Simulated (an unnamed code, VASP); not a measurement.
## In3GaP4: VASP beside the unnamed code

File POSCAR:

```
In3GaP4
1.0
    5.7923851571      0.0000000000      0.0000000000
    0.0000000000      5.7923851571      0.0000000000
    0.0000000000      0.0000000000      5.7923851571
Ga P In
1 4 3
Direct
    0.0000000000      0.0000000000      0.0000000000
    0.2388565405      0.2388565405      0.2388565405
    0.7611434595      0.7611434595      0.2388565405
    0.7611434595      0.2388565405      0.7611434595
    0.2388565405      0.7611434595      0.7611434595
    0.5000000000      0.5000000000      0.0000000000
    0.5000000000      0.0000000000      0.5000000000
    0.0000000000      0.5000000000      0.5000000000
```

The input INCAR.step1:

```
PREC = Accurate
ENCUT = 520
ISMEAR = 0
SIGMA = 0.01
LREAL = F
LASPH = T
NELM = 100
NBANDS = 46
GGA = PE
ALGO = Normal
EDIFF = 1E-4
LWAVE = T
LCHARG = F
```

INCAR.step2

```
PREC = Accurate
ENCUT = 520
EDIFF = 1E-7
ISMEAR = 0
SIGMA = 0.01
LREAL = F
LASPH = T
NELM = 100
ALGO = Normal
ISIF = 2
LWAVE = F
LCHARG = F
METAGGA = R2SCAN
LMIXTAU = T
NBANDS = 46
ISTART = 1
```

KPOINTS

```
Automatic mesh
0
Gamma
  4 4 4
```

Input for the unnamed code:

```yaml
crystal:
  lattice:
    - [5.7923851571, 0.0, 0.0]
    - [0.0, 5.7923851571, 0.0]
    - [0.0, 0.0, 5.7923851571]
  atoms:
    - { symbol: Ga, position: [0.0, 0.0, 0.0] }
    - { symbol: P, position: [0.2388565405, 0.2388565405, 0.2388565405] }
    - { symbol: In, position: [0.5, 0.5, 0.0] }
    - { symbol: P, position: [0.7611434595, 0.7611434595, 0.2388565405] }
    - { symbol: In, position: [0.5, 0.0, 0.5] }
    - { symbol: P, position: [0.7611434595, 0.2388565405, 0.7611434595] }
    - { symbol: In, position: [0.0, 0.5, 0.5] }
    - { symbol: P, position: [0.2388565405, 0.7611434595, 0.7611434595] }
kpoints:
  mp_grid: { grid: [4, 4, 4] }
hamiltonian:
  xc: r2scan
scf:
  occupations: { method: fixed }
  n_extra_bands: 6
output:
  forces: true
  stress: true
  eigenvalues: true
```

Alike in both runs: task single point; functional r2SCAN; k mesh 4 × 4 × 4; no spin polarisation.

|  | VASP | unnamed code |
| --- | --- | --- |
| version | VASP 6.6.1 | unnamed code |
| potentials or method | VASP PAW PBE potentials, release 64 (Ga_d, P, In_d) | plane waves, PAW |
| plane-wave cutoff (eV) | 520 | 500 |
| occupations | gaussian, width 0.01 eV | fixed |
| valence electrons in the cell | 72 | 72 |

|  | VASP | unnamed code | unnamed code less VASP |
| --- | --- | --- | --- |
| gap on the k mesh at the Fermi level (eV) | 1.22 | 1.22 | +0.002 |
| pressure (GPa) | -0.1 | 0.0 | +0.10 |

VASP's potentials were made for PBE, not for r2SCAN.

Time and hardware:

- unnamed code: 10 s of wall time on 2 threads of an Arm Neoverse V1, started by `dft run input.yaml --threads 2 --pin off --max-ram 3686MiB --backend cpu --events-out ev --progress --plain --runs-dir out`.

Each time is that of a single run on a shared host, so it is rough. A time includes anything else that the run computed. The unnamed code was a development build. These times show the scale of the cost.
